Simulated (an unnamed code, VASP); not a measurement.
## WSe2: VASP beside the unnamed code

File INCAR:

```
SYSTEM = WSe2
ALGO = Normal ; EDIFF = 1E-7
ENCUT = 520 ; GGA = PE
ISIF = 2 ; ISMEAR = 0
LASPH = .True. ; LCHARG = .True.
LELF = .True. ; LREAL = .False.
LVHAR = .True. ; LWAVE = .False.
NBANDS = 35 ; NELM = 80
PREC = Accurate ; SIGMA = 0.05
```

KPOINTS

```
k-points
0
Gamma
  9 9 2
  0 0 0
```

POSCAR

```
WSe2
1.0
   -3.3206937274      0.0000000000      0.0000000000
   -1.6603468637     -2.8758051261      0.0000000000
   -3.3208597621     -1.9172992776     15.2573262715
W Se
2 4
Direct
    0.2966648333      0.2966648333      0.0550000000
    0.2966481667      0.2966481667      0.5550000000
    0.0366385503      0.0366385503      0.4450199235
    0.0366218837      0.0366218837      0.9450199235
   -0.1100088837     -0.1100088837      0.6649800765
    0.5566744497      0.5566744497      0.1649800765
```

Input for the unnamed code:

```yaml
crystal:
  lattice:
    - [-3.3206937274, 0.0, 0.0]
    - [-1.6603468637, -2.8758051261, 0.0]
    - [-3.3208597621, -1.9172992776, 15.2573262715]
  atoms:
    - { symbol: W, position: [0.2966648333, 0.2966648333, 0.055] }
    - { symbol: W, position: [0.2966481667, 0.2966481667, 0.555] }
    - { symbol: Se, position: [0.0366385503, 0.0366385503, 0.4450199235] }
    - { symbol: Se, position: [0.0366218837, 0.0366218837, 0.9450199235] }
    - { symbol: Se, position: [-0.1100088837, -0.1100088837, 0.6649800765] }
    - { symbol: Se, position: [0.5566744497, 0.5566744497, 0.1649800765] }
basis:
  ecutwfc: 420
kpoints:
  mp_grid: { grid: [9, 9, 2] }
hamiltonian:
  xc: pbe
scf:
  occupations: { method: gaussian, width: 0.05 }
output:
  forces: true
  stress: true
  eigenvalues: true
```

Alike in both runs: task single point; functional PBE; k mesh 9 × 9 × 2; occupations gaussian, width 0.05 eV; no spin polarisation.

|  | VASP | unnamed code |
| --- | --- | --- |
| version | VASP 6.6.1 | unnamed code |
| potentials or method | VASP PAW PBE potentials, release 64 (W_sv, Se) | scalar-relativistic, plane waves, PAW |
| plane-wave cutoff (eV) | 520 | 420 |
| valence electrons in the cell | 52 | 92 |

|  | VASP | unnamed code | unnamed code less VASP |
| --- | --- | --- | --- |
| gap on the k mesh at the Fermi level (eV) | none | none | - |
| pressure (GPa) | 1.0 | 0.8 | -0.24 |
| traceless stress, the component that is largest in VASP (GPa) | 0.74 | 0.69 | -0.047 |
| rms of the force components (eV/Å) | 0.147 | 0.133 | -0.0138 |

Atom by atom the forces differ by 0.019 eV/Å (rms over components). A gap of «none» marks a metal or a gap that the smearing closes. With one functional, cell and mesh, what is left measures potentials, basis and numerics. VASP's potentials hold 52 valence electrons a cell and the unnamed code's 92, so a difference there can come from the potentials and not from the codes.

Neither program's run includes spin-orbit coupling.

Run times:

|  | VASP | unnamed code |
| --- | --- | --- |
| wall time | not given | 17 s |
| run on | 1 core | 2 threads |
| processor | Intel Xeon 6975P-C (Granite Rapids) | Intel Xeon at 2.7 GHz |
| launch command | `mpirun -np 1 vasp_std > vasp.out` | `dft run input.yaml --threads 2 --pin off --max-ram 5120MiB --backend cpu --events-out ev --progress --plain --runs-dir out` |

Each run was timed once on a shared host, so it is rough. A run may also have computed things that aren't shown. The unnamed code was a development build. These times show the scale of the cost.
